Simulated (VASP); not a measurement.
# Si2SnGe (P-4m2) in VASP: further runs, part 2 of 2

VASP 6.6.1. The steps go on from the part before.

## 3. Single point, PBE

File INCAR:

```
  PREC = Accurate
  ENCUT = 520
  EDIFF = 1E-6
  ISMEAR = 0
  SIGMA = 0.01
  LREAL = False
  LASPH = True
  NELM = 100
  ALGO = Normal
  ISIF = 2
  LWAVE = False
  LCHARG = False
  GGA = PE
  NBANDS = 26
```

File KPOINTS:

```
regular mesh
0
Gamma
  12 12 6
```

File POSCAR:

```
Si2SnGe
1.0
    4.1207464264      0.0000000000      0.0000000000
    0.0000000000      4.1207464264      0.0000000000
    0.0000000000      0.0000000000      5.8604166316
Si Sn Ge
2 1 1
Direct
    0.5000000000      0.0000000000      0.7683545373
    0.0000000000      0.5000000000      0.2316454627
    0.0000000000      0.0000000000      0.5000000000
    0.5000000000      0.5000000000      0.0000000000
```

Potentials or basis: VASP PAW PBE potentials, release 64 (Si, Sn_d, Ge_d).

Launch:

```
cat potpaw_PBE.64/Si/POTCAR potpaw_PBE.64/Sn_d/POTCAR potpaw_PBE.64/Ge_d/POTCAR > POTCAR
mpirun -np 1 vasp_std > vasp.out
```

OUTCAR:

```text
PREC = Accurate
   ENCUT = 520
   EDIFF = 1E-6
   ISMEAR = 0
   LREAL = False
   LASPH = True
   NELM = 100
   ISIF = 2
   GGA = PE

 ion  position               nearest neighbor table
   1  0.500  0.000  0.768-   4 2.47   4 2.47   3 2.59   3 2.59
   2  0.000  0.500  0.232-   4 2.47   4 2.47   3 2.59   3 2.59
   3  0.000  0.000  0.500-   1 2.59   2 2.59   2 2.59   1 2.59
   4  0.500  0.500  0.000-   1 2.47   2 2.47   1 2.47   2 2.47

  LATTYP: Found a simple tetragonal cell.
 ALAT       =     4.1207464264
 C/A-ratio  =     1.4221735640

  Lattice vectors:

 A1 = (   4.1207464264,   0.0000000000,   0.0000000000)
 A2 = (   0.0000000000,   4.1207464264,   0.0000000000)
 A3 = (   0.0000000000,   0.0000000000,   5.8604166316)

Analysis of symmetry for initial positions (statically):
=====================================================================
 Subroutine PRICEL returns:
 Original cell was already a primitive cell.

 Routine SETGRP: Setting up the symmetry group for a
 simple tetragonal supercell.

 Subroutine GETGRP returns: Found  8 space group operations
 (whereof  8 operations were pure point group operations)
 out of a pool of 16 trial point group operations.

The static configuration has the point symmetry D_2d.

Analysis of symmetry for dynamics (positions and initial velocities):
=====================================================================
 Subroutine PRICEL returns:
 Original cell was already a primitive cell.

 Routine SETGRP: Setting up the symmetry group for a
 simple tetragonal supercell.

 Subroutine GETGRP returns: Found  8 space group operations
 (whereof  8 operations were pure point group operations)
 out of a pool of 16 trial point group operations.
[... 119 lines left out ...]
   EFERMI =   0.00;   METHOD = LEGACY
   ISMEAR =     0;   SIGMA  =   0.01  broadening in eV -4-tet -1-fermi 0-gaus
   EFERMI_NEDOS =   21; number of points for ismear=-14 and -15
   IALGO  =     38    algorithm
   IMIX   =      4    mixing-type and parameters
     AMIX     =   0.40;   BMIX     =  1.00
     AMIX_MAG =   1.60;   BMIX_MAG =  1.00
  volume/ion in A,a.u.               =      24.88       167.89
  Fermi-wavevector in a.u.,A,eV,Ry     =   1.166493  2.204353 18.513537  1.360707
  Thomas-Fermi vector in A             =   2.303006
   LORBIT       =      0    0 simple, 1 ext, 2 COOP (PROOUT), +10 PAW based schemes
   GGA     = PE    functional components
   LHFCALC =     F    Hartree Fock is set to
   AEXX    =    0.0000 exact exchange contribution
   IVDW    =     0    specifies the selected vdW correction
   LEPSILON=     F    determine dielectric tensor
   LRPA    =     F    only Hartree local field effects (RPA)
 non-spin polarized calculation
 Gauss-broadening in eV      SIGMA  =   0.01
  energy-cutoff  :      520.00
  volume of cell :       99.51
 maximum number of plane-waves:      2709
 NGX is ok and might be reduce to    32
   NGX = 15   NGY = 15   NGZ = 21

 number of electron      36.0000007 magnetization

 Free energy of the ion-electron system (eV)
  ---------------------------------------------------
  ext. energy  EPLUGINS =         0.00000000
  ---------------------------------------------------
  free energy    TOTEN  =       -18.72390255 eV

  energy without entropy =      -18.72390255  energy(sigma->0) =      -18.72390255

 E-fermi :   5.4594     XC(G=0):  -9.2645

 val. band max:        5.4092501073   @ k =   0.0000   0.0000   0.0000
 cond. band min:       5.5071294908   @ k =   0.5000   0.0000   0.5000
 fundamental gap:      0.0978793835
 Fermi energy:         5.4594393037

 k-point     1 :       0.0000    0.0000    0.0000
  band No.  band energies     occupation
      1     -19.2115      2.00000
      2     -19.2095      2.00000
      3     -19.2095      2.00000
      4     -19.1967      2.00000
      5     -19.1845      2.00000
      6     -15.8999      2.00000
[... 685 lines left out ...]
     25      12.5515      0.00000
     26      12.8425      0.00000

 [... further k-points ...]

------------------------ aborting loop because EDIFF is reached ----------------------------------------

  FORCE on cell =-STRESS in cart. coord.  units (eV):
  Direction    XX          YY          ZZ          XY          YZ          ZX
  --------------------------------------------------------------------------------------
  -------------------------------------------------------------------------------------
  Total       -0.0842323     -0.0842323     -0.0872787      0.0000000      0.0000000      0.0000000
  in kB       -1.3561543     -1.3561543     -1.4052011      0.0000000      0.0000000      0.0000000
  external PRESSURE =      -1.3725032 kB  Pullay stress =       0.0000000 kB

 VOLUME and BASIS-vectors are now :
 -----------------------------------------------------------------------------
  energy-cutoff  :      520.00
  volume of cell :       99.51
      direct lattice vectors                 reciprocal lattice vectors
     4.120746426  0.000000000  0.000000000     0.242674481  0.000000000  0.000000000
     0.000000000  4.120746426  0.000000000     0.000000000  0.242674481  0.000000000
     0.000000000  0.000000000  5.860416632     0.000000000  0.000000000  0.170636332

 POSITION                                       TOTAL-FORCE (eV/Angst)
 -----------------------------------------------------------------------------------
      2.06037      0.00000      4.50288        -0.000000      0.000000     -0.003849
      0.00000      2.06037      1.35754        -0.000000      0.000000      0.003849
      0.00000      0.00000      2.93021        -0.000000      0.000000      0.000000
      2.06037      2.06037      0.00000         0.000000     -0.000000      0.000000
 -----------------------------------------------------------------------------------
    total drift:                                0.000000     -0.000000     -0.000000

  FREE ENERGIE OF THE ION-ELECTRON SYSTEM (eV)
  ---------------------------------------------------
  free  energy   TOTEN  =       -18.7239025546 eV

  energy  without entropy=      -18.7239025546  energy(sigma->0) =      -18.72390255
```

OSZICAR:

```text
N       E                     dE             d eps       ncg     rms          rms(c)
DAV:   1     0.275299361823E+03    0.27530E+03   -0.17646E+04  6634   0.231E+03
DAV:   2     0.246320342289E+02   -0.25067E+03   -0.24229E+03  5970   0.570E+02
DAV:   3    -0.171042746617E+02   -0.41736E+02   -0.41375E+02  7118   0.157E+02
DAV:   4    -0.189310164141E+02   -0.18267E+01   -0.18244E+01  6860   0.362E+01
DAV:   5    -0.189743561974E+02   -0.43340E-01   -0.43333E-01  7664   0.601E+00    0.531E+00
DAV:   6    -0.187879882405E+02    0.18637E+00   -0.17999E-01  7296   0.312E+00    0.318E+00
DAV:   7    -0.187218438552E+02    0.66144E-01   -0.17596E-01  7560   0.245E+00    0.391E-01
DAV:   8    -0.187227494735E+02   -0.90562E-03   -0.19576E-02  7094   0.120E+00    0.138E-01
DAV:   9    -0.187237640484E+02   -0.10146E-02   -0.19333E-03  6426   0.315E-01    0.691E-02
DAV:  10    -0.187238524108E+02   -0.88362E-04   -0.13616E-04  8866   0.826E-02    0.375E-02
DAV:  11    -0.187239030169E+02   -0.50606E-04   -0.94766E-05  6306   0.845E-02    0.867E-03
DAV:  12    -0.187239025546E+02    0.46227E-06   -0.43624E-06  7272   0.269E-02
   1 F= -.18723903E+02 E0= -.18723903E+02  d E =-.188206E-14
```

stdout:

```text
POSCAR found type information on POSCAR SiSnGe
 POSCAR found :  3 types and       4 ions
 scaLAPACK will be used
 LDA part: xc-table for (Slater+PW92), standard interpolation
 POSCAR, INCAR and KPOINTS ok, starting setup
 FFT: planning ... GRIDC
 FFT: planning ... GRID_SOFT
 FFT: planning ... GRID
 WAVECAR not read
 entering main loop
```

Run time: 2.9 min. Hardware: 1 thread of AMD EPYC 7R13 (Zen 3), shared host; peak memory 0.39 GiB.

What came out:

```
Free energy            : -18.7239 eV
Pressure               : -0.1 GPa
Largest force          : 0.004 eV/Å
Band gap on the k mesh : 0.10 eV (least direct gap 0.17 eV)
```

Forces in eV/Å, atoms in the order of the input:
```
Si   0.000  0.000 -0.004
Si   0.000  0.000  0.004
Sn   0.000  0.000  0.000
Ge   0.000  0.000  0.000
```

Caveat: spin-orbit coupling is left out, which moves the levels of the heavy elements. A k mesh can miss the band edges.
